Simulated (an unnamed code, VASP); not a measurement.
**SnAs2 in VASP and in the unnamed code**

```xyz
3
Lattice="2.6351 1.5214 2.8418 -2.6351 1.5214 2.8418 0.0000 -3.0428 2.8418" Properties=species:S:1:pos:R:3 pbc="T T T"
Sn    0.0000    0.0000    4.2628
As    0.0000    0.0000    7.1173
As    0.0000    0.0000    1.4083
```

Alike in both runs: task relaxation of cell and atoms; functional PBE; k mesh 12 × 12 × 12; occupations gaussian, width 0.1 eV; no spin polarisation.

```csv
,VASP,unnamed code
version,VASP 6.6.1,unnamed code
potentials or method,"VASP PAW PBE potentials, release 64 (Sn_d, As)","scalar-relativistic, plane waves, PAW"
plane-wave cutoff (eV),600,420
valence electrons in the cell,24,44
```

```csv
,VASP,unnamed code,unnamed code less VASP
"gap on the k mesh at the Fermi level, each at its own relaxed structure (eV)",none,none,-
relaxed volume (Å³/atom),22.70,22.67,-0.025
relaxed length of the cell vector where the two differ most in proportion (Å),4.161,4.160,-0.0016
```

A gap of «none» marks a metal or a gap that the smearing closes. VASP's potentials hold 24 valence electrons a cell and the unnamed code's 44, so a difference there can come from the potentials and not from the codes.

Run times:

|  | VASP | unnamed code |
| --- | --- | --- |
| wall time | not given | 99 s |
| run on | 1 core | 1 thread |
| processor | virtual AMD Turin | Arm Neoverse V1 |
| launch command | `mpirun -np 1 vasp_std > vasp.out` | `dft run input.yaml --threads 1 --pin off --max-ram 2560MiB --backend cpu --events-out ev --progress --plain --runs-dir out` |

Each time is that of a single run on a shared host, so it is rough. The unnamed code's time covers its whole relaxation, of 5 steps. The unnamed code was a development build.
